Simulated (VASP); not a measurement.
# Zn14Cu (a cell with a defect) in VASP: notebook

Zn14Cu (a cell with a defect) is run at these levels: PBE; tasks: single point.

All numbers are computed with VASP 6.6.1; they aren't measurements. Logs are shortened: lines on timing, memory, paths and dates and some standing lists are left out, and cuts for length are marked.

### 1 The cell of the first run

The cell holds a defect, 15 atoms: a = 6.805 Å, b = 6.805 Å, c = 6.805 Å, α = 109.47°, β = 109.47°, γ = 109.47°.

### 2 Single point, PBE (atoms taken out, then relaxed in part)

File INCAR:

```
PREC = Accurate
ENCUT = 520
EDIFF = 1E-6
ISMEAR = 0
SIGMA = 0.1
LREAL = Auto
LASPH = T
NELM = 80
ALGO = Normal
ISIF = 2
LWAVE = F
LCHARG = F
GGA = PE
NBANDS = 102
```

File KPOINTS:

```
Automatic mesh
0
Gamma
  4 4 4
  0.5 0.5 0.5
```

File POSCAR:

```
Zn14Cu
1.0
    3.9288069991      3.9288069991      3.9288069991
   -3.9288069991      3.9288069991     -3.9288069991
   -3.9288069991     -3.9288069991      3.9288069991
Cu Zn
1 14
Direct
    0.0000000000      0.0101936588     -0.0101936588
    0.2401913302      0.7571901412      0.0104771692
    0.0000000000      0.5031718308      0.4968281692
    0.2455097032      0.4963793349      0.2479052623
    0.5074396176      0.5020798669      0.0053597507
    0.0000000000      0.2523096004      0.7476903996
    0.2401913302      0.2297141610      0.4830011890
    0.4970481486      0.2471394266      0.2499087220
    0.7544902968      0.2508696317      0.0023955591
    0.2455097032     -0.0023955591      0.7491303683
    0.4925603824     -0.0053597507      0.4979201331
    0.7598086698     -0.0104771692      0.2428098588
    0.5029518514      0.7500912780      0.7528605734
    0.7544902968      0.7520947377      0.5036206651
    0.7598086698      0.5169988110      0.7702858390
```

Potentials or basis: VASP PAW PBE potentials, release 64 (Cu, Zn).

Launch:

```console
$ cat potpaw_PBE.64/Cu/POTCAR potpaw_PBE.64/Zn/POTCAR > POTCAR
$ mpirun -np 1 vasp_std > vasp.out
```

OUTCAR:

```text
PREC = Accurate
   ENCUT = 520
   EDIFF = 1E-6
   ISMEAR = 0
   LREAL = Auto
   LASPH = T
   NELM = 80
   ISIF = 2
   GGA = PE

 ion  position               nearest neighbor table
   1  0.000  0.010  0.990-   6 2.69   9 2.70  14 2.70  10 2.70   4 2.70   7 2.75  12 2.75   2 2.75
                            15 2.75   8 2.76  13 2.76
   2  0.240  0.757  0.010-  15 2.67  11 2.71   8 2.72   1 2.75   4 2.77  10 2.79   6 2.81   3 2.86
                            13 2.89  12 2.90   5 2.90
   3  0.000  0.503  0.497-  10 2.75   9 2.75   4 2.75  14 2.75   6 2.79  13 2.79   8 2.79  12 2.86
                             2 2.86  15 2.86   7 2.86
   4  0.246  0.496  0.248-   1 2.70   9 2.73   3 2.75  11 2.77   2 2.77   6 2.78   8 2.78   7 2.79
                             5 2.80  13 2.81  14 2.83
   5  0.507  0.502  0.005-  12 2.71  15 2.71  14 2.77   9 2.77   8 2.78  13 2.78   4 2.80  10 2.80
                             6 2.82   2 2.90   7 2.90
   6  0.000  0.252  0.748-   1 2.69   4 2.78   9 2.78  10 2.78  14 2.78   3 2.79   7 2.81  15 2.81
                            12 2.81   2 2.81   5 2.82  11 2.82
   7  0.240  0.230  0.483-  12 2.67  11 2.71   8 2.72   1 2.75  10 2.77   4 2.79   6 2.81   3 2.86
                            13 2.89  15 2.90   5 2.90
   8  0.497  0.247  0.250-   2 2.72   7 2.72   1 2.76   5 2.78  11 2.78   4 2.78  10 2.78   3 2.79
                            14 2.81   9 2.81  12 2.89  15 2.89
   9  0.754  0.251  0.002-   1 2.70   4 2.73   3 2.75   5 2.77  15 2.77   6 2.78  13 2.78  12 2.79
                            11 2.80   8 2.81  10 2.83
  10  0.246  0.998  0.749-   1 2.70  14 2.73   3 2.75  11 2.77   7 2.77   6 2.78   8 2.78   2 2.79
                             5 2.80  13 2.81   9 2.83
  11  0.493  0.995  0.498-   2 2.71   7 2.71   4 2.77  10 2.77  13 2.78   8 2.78  14 2.80   9 2.80
                             6 2.82  15 2.90  12 2.90
  12  0.760  0.990  0.243-   7 2.67   5 2.71  13 2.72   1 2.75  14 2.77   9 2.79   6 2.81   3 2.86
                             8 2.89   2 2.90  11 2.90
  13  0.503  0.750  0.753-  12 2.72  15 2.72   1 2.76  11 2.78   5 2.78  14 2.78   9 2.78   3 2.79
                             4 2.81  10 2.81   7 2.89   2 2.89
  14  0.754  0.752  0.504-   1 2.70  10 2.73   3 2.75   5 2.77  12 2.77   6 2.78  13 2.78  15 2.79
                            11 2.80   8 2.81   4 2.83
  15  0.760  0.517  0.770-   2 2.67   5 2.71  13 2.72   1 2.75   9 2.77  14 2.79   6 2.81   3 2.86
                             8 2.89   7 2.90  11 2.90

  LATTYP: Found a body centered cubic cell.
 ALAT       =     7.8576139982

  Lattice vectors:

 A1 = (   3.9288069991,   3.9288069991,   3.9288069991)
 A2 = (  -3.9288069991,   3.9288069991,  -3.9288069991)
 A3 = (  -3.9288069991,  -3.9288069991,   3.9288069991)

[... 162 lines left out ...]
     AMIX_MAG =   1.60;   BMIX_MAG =  1.00
  volume/ion in A,a.u.               =      16.17       109.13
  Fermi-wavevector in a.u.,A,eV,Ry     =   1.479376  2.795615 29.777064  2.188552
  Thomas-Fermi vector in A             =   2.593541
   LORBIT       =      0    0 simple, 1 ext, 2 COOP (PROOUT), +10 PAW based schemes
   GGA     = PE    functional components
   LHFCALC =     F    Hartree Fock is set to
   AEXX    =    0.0000 exact exchange contribution
   IVDW    =     0    specifies the selected vdW correction
   LEPSILON=     F    determine dielectric tensor
   LRPA    =     F    only Hartree local field effects (RPA)
 non-spin polarized calculation
 Gauss-broadening in eV      SIGMA  =   0.10
  energy-cutoff  :      520.00
  volume of cell :      242.57
 maximum number of plane-waves:      6564
 NGX is ok and might be reduce to    54

 number of electron     179.0000016 magnetization

 Free energy of the ion-electron system (eV)
  ---------------------------------------------------
  ext. energy  EPLUGINS =         0.00000000
  ---------------------------------------------------
  free energy    TOTEN  =       -18.59010472 eV

  energy without entropy =      -18.56919325  energy(sigma->0) =      -18.57964898

 E-fermi :   2.7444     XC(G=0): -11.1782

 val. band max:        2.7236186093   @ k =   0.3750  -0.3750   0.3750
 cond. band min:       2.7495716815   @ k =  -0.3750  -0.3750   0.1250
 fundamental gap:      0.0259530722
 Fermi energy:         2.7444457833

 k-point     1 :       0.1250    0.1250    0.1250
  band No.  band energies     occupation
      1      -6.6574      2.00000
      2      -5.3185      2.00000
      3      -5.3051      2.00000
      4      -5.2927      2.00000
      5      -5.2602      2.00000
      6      -5.2341      2.00000
[... 1549 lines left out ...]
    100       5.9517      0.00000
    101       6.1407      0.00000
 [bands above 101 left out]

------------------------ aborting loop because EDIFF is reached ----------------------------------------

  FORCE on cell =-STRESS in cart. coord.  units (eV):
  Direction    XX          YY          ZZ          XY          YZ          ZX
  --------------------------------------------------------------------------------------
  -------------------------------------------------------------------------------------
  Total       -5.0751514     -4.7690796     -4.7690796      0.0000000     -0.0220105      0.0000000
  in kB      -33.5210417    -31.4994580    -31.4994580      0.0000000     -0.1453781      0.0000000
  external PRESSURE =     -32.1733192 kB  Pullay stress =       0.0000000 kB

 VOLUME and BASIS-vectors are now :
 -----------------------------------------------------------------------------
  energy-cutoff  :      520.00
  volume of cell :      242.57
      direct lattice vectors                 reciprocal lattice vectors
     3.928806999  3.928806999  3.928806999     0.000000000  0.127265096  0.127265096
    -3.928806999  3.928806999 -3.928806999    -0.127265096  0.127265096  0.000000000
    -3.928806999 -3.928806999  3.928806999    -0.127265096  0.000000000  0.127265096

 POSITION                                       TOTAL-FORCE (eV/Angst)
 -----------------------------------------------------------------------------------
     -3.92881     -3.84871      3.84871         0.000000     -0.005416      0.005416
     -2.07235      3.87736     -1.99003         0.003022     -0.000800      0.002882
     -3.92881      0.02492     -0.02492         0.000000      0.001378     -0.001378
     -1.95959      1.94077     -0.01165        -0.004226      0.002931      0.001007
     -0.00000      3.94515      0.04211        -0.000000     -0.000969      0.006524
     -3.92881     -1.94626      1.94626         0.000000      0.008901     -0.008901
     -1.85646     -0.05145      1.93878        -0.003022     -0.000800      0.002882
      0.00000      1.94193      1.96369         0.000000      0.013197      0.007051
      1.96922      3.94045      1.98804        -0.004226     -0.001007     -0.002931
     -5.89802      1.94077     -0.01165         0.004226      0.002931      0.001007
     -3.92881      3.88669     -0.01634         0.000000     -0.006524      0.000969
     -1.85646      5.91883      0.05145        -0.003022     -0.002882      0.000800
     -3.92881      1.96512      1.98688        -0.000000     -0.007051     -0.013197
     -1.96922      3.94045      1.98804         0.004226     -0.001007     -0.002931
     -2.07235      1.99003      3.98026         0.003022     -0.002882      0.000800
 -----------------------------------------------------------------------------------
    total drift:                               -0.000006      0.001283     -0.001275

  FREE ENERGIE OF THE ION-ELECTRON SYSTEM (eV)
  ---------------------------------------------------
  free  energy   TOTEN  =       -18.5901047183 eV

  energy  without entropy=      -18.5691932504  energy(sigma->0) =      -18.57964898
```

stdout:

```text
POSCAR found type information on POSCAR CuZn
 POSCAR found :  2 types and      15 ions
 scaLAPACK will be used
 LDA part: xc-table for (Slater+PW92), standard interpolation
 POSCAR, INCAR and KPOINTS ok, starting setup
 FFT: planning ... GRIDC
 FFT: planning ... GRID_SOFT
 FFT: planning ... GRID
 WAVECAR not read
 entering main loop
```

Wall time 10 min (1 thread of Intel Xeon 6975P-C (Granite Rapids), shared host); peak memory 0.52 GiB.

Results:

```
Free energy            : -18.5901 eV
Pressure               : -3.2 GPa
Largest force          : 0.015 eV/Å
Band gap on the k mesh : zero (an odd number of electrons rules out a gap without spin polarisation)
```

Forces on the atoms (eV/Å):
```
Cu   0.000 -0.005  0.005
Zn   0.003 -0.001  0.003
Zn   0.000  0.001 -0.001
Zn  -0.004  0.003  0.001
Zn   0.000 -0.001  0.007
Zn   0.000  0.009 -0.009
Zn  -0.003 -0.001  0.003
Zn   0.000  0.013  0.007
Zn  -0.004 -0.001 -0.003
Zn   0.004  0.003  0.001
Zn   0.000 -0.007  0.001
Zn  -0.003 -0.003  0.001
Zn   0.000 -0.007 -0.013
Zn   0.004 -0.001 -0.003
Zn   0.003 -0.003  0.001
```

Caveat: the cell differs from its parent crystal (atoms taken out, then relaxed in part).

### 3 Single point, PBE (atoms taken out, then relaxed in part)

File INCAR:

```
SYSTEM = Zn14Cu
PREC     = Accurate       ! precision mode
ENCUT    = 520            ! plane-wave cutoff, eV
EDIFF    = 1E-6           ! SCF threshold, eV
ISMEAR   = 0              ! smearing method
SIGMA    = 0.1            ! smearing width, eV
LREAL    = Auto         
LASPH    = .True.         ! aspherical terms in the spheres
NELM     = 100            ! most SCF steps
ALGO     = Normal         ! electronic algorithm
ISIF     = 2              ! what is computed and relaxed
LWAVE    = .False.        ! write WAVECAR
LCHARG   = .True.         ! write CHGCAR
GGA      = PE             ! functional
LELF     = .True.         ! ELF
LVHAR    = .True.       
NBANDS   = 102            ! bands
```

KPOINTS is that of step 2.

File POSCAR:

```
Zn14Cu
1.0
    3.9288069991      3.9288069991      3.9288069991
   -3.9288069991      3.9288069991     -3.9288069991
   -3.9288069991     -3.9288069991      3.9288069991
Cu Zn
1 14
Direct
    0.0000000000     -0.2601936622      0.2601936622
    0.2401913318      0.7604771672      0.0071901385
    0.0000000000      0.4976903971      0.5023096029
    0.2455097019      0.4991303689      0.2476044403
    0.5029518490      0.5028605720      0.0000912770
    0.0000000000      0.2468281696      0.7531718304
    0.2401913318      0.2330011933      0.4797141646
    0.4925603804      0.2479201331      0.2446402473
    0.7544902981      0.2536206670      0.0020947383
    0.2455097019     -0.0020947383      0.7463793330
    0.4970481510     -0.0000912770      0.4971394280
    0.7598086682     -0.0071901385      0.2395228328
    0.5074396196      0.7553597527      0.7520798669
    0.7544902981      0.7523955597      0.5008696311
    0.7598086682      0.5202858354      0.7669988067
```

Potentials or basis: VASP PAW PBE potentials, release 64 (Cu, Zn).

Launch:

```console
$ cat potpaw_PBE.64/Cu/POTCAR potpaw_PBE.64/Zn/POTCAR > POTCAR
$ mpirun -np 1 vasp_std > vasp.out
```

Run time: 11 min. Hardware: 1 thread of Intel Xeon 6975P-C (Granite Rapids), shared host; peak memory 0.53 GiB.

The run converged. Its results:

- Free energy: -18.5900 eV
- Pressure: -3.2 GPa
- Largest force: 0.015 eV/Å
- Band gap on the k mesh: zero (an odd number of electrons rules out a gap without spin polarisation)

Forces on the atoms (eV/Å):
```
Cu   0.000  0.006 -0.006
Zn   0.002  0.003 -0.001
Zn   0.000 -0.009  0.009
Zn   0.004  0.000  0.004
Zn   0.000 -0.013 -0.007
Zn   0.000  0.000  0.000
Zn  -0.002  0.003 -0.001
Zn   0.000  0.002 -0.005
Zn   0.004 -0.004  0.000
Zn  -0.004  0.000  0.004
Zn   0.000  0.007  0.013
Zn  -0.002  0.001 -0.003
Zn   0.000  0.005 -0.002
Zn  -0.004 -0.004  0.000
Zn   0.002  0.001 -0.003
```

Stress tensor (GPa, compression positive):
```
-3.34  0.00  0.00
 0.00 -3.14 -0.01
 0.00 -0.01 -3.14
```

Levels at points of the mesh, in eV from the Fermi level:
| k point | band 87 | band 88 | band 89 | band 90 | band 91 | band 92 |
| --- | --- | --- | --- | --- | --- | --- |
| (0.12, 0.12, 0.12) | -1.34 | -1.27 | -1.18 | -1.07 | -0.32 | 1.20 |

Caveat: the cell differs from its parent crystal (atoms taken out, then relaxed in part).

The gap in the log of VASP goes by the Fermi energy; the results here count the filled bands.